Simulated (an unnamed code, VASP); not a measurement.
# NaI: VASP beside the unnamed code

File INCAR:

```
SYSTEM = NaI
PREC = Accurate
ENCUT = 500
EDIFF = 1E-6
ISMEAR = 0
SIGMA = 0.1
LREAL = .FALSE.
LASPH = .TRUE.
NELM = 120
ALGO = Normal
ISIF = 2
LWAVE = .FALSE.
LCHARG = .FALSE.
GGA = PE
NBANDS = 14
GGA_COMPAT = .FALSE.
```

File KPOINTS:

```
Automatic mesh
0
G
  6 6 6
  0 0 0
```

Contents of POSCAR:

```
NaI
1.0
    0.0000000000      3.2523447078      3.2523447078
    3.2523447078      0.0000000000      3.2523447078
    3.2523447078      3.2523447078      0.0000000000
Na I
1 1
Direct
    0.0000000000      0.0000000000      0.0000000000
    0.5000000000      0.5000000000      0.5000000000
```

Input for the unnamed code:

```yaml
crystal:
  lattice:
    - [0.0, 3.2523447078, 3.2523447078]
    - [3.2523447078, 0.0, 3.2523447078]
    - [3.2523447078, 3.2523447078, 0.0]
  atoms:
    - { symbol: Na, position: [0.0, 0.0, 0.0] }
    - { symbol: I, position: [0.5, 0.5, 0.5] }
basis:
  ecutwfc: 420
kpoints:
  mp_grid: { grid: [6, 6, 6] }
hamiltonian:
  xc: pbe
scf:
  occupations: { method: gaussian, width: 0.1 }
output:
  forces: true
  stress: true
  eigenvalues: true
```

Alike in both runs: task single point; functional PBE; k mesh 6 × 6 × 6; occupations gaussian, width 0.1 eV; no spin polarisation.

|  | VASP | unnamed code |
| --- | --- | --- |
| version | VASP 6.6.1 | unnamed code |
| potentials or method | VASP PAW PBE potentials, release 64 (Na_pv, I), cutoff 500 eV | scalar-relativistic, plane waves, PAW |
| valence electrons in the cell | 14 | 26 |

The unnamed code gave:

* gap on the k mesh at the Fermi level (eV): 3.61
* least direct gap on the mesh (eV): 3.61
* pressure (GPa): 0.2

Problem. Which values does VASP return?

Solution. gap on the k mesh at the Fermi level (eV): 3.60; least direct gap on the mesh (eV): 3.60; pressure (GPa): 0.2.

The functional is the same, so the differences come from potentials, cutoffs and numerics. VASP's potentials hold 14 valence electrons a cell and the unnamed code's 26, so a difference there can come from the potentials and not from the codes.

Spin-orbit coupling is off throughout.
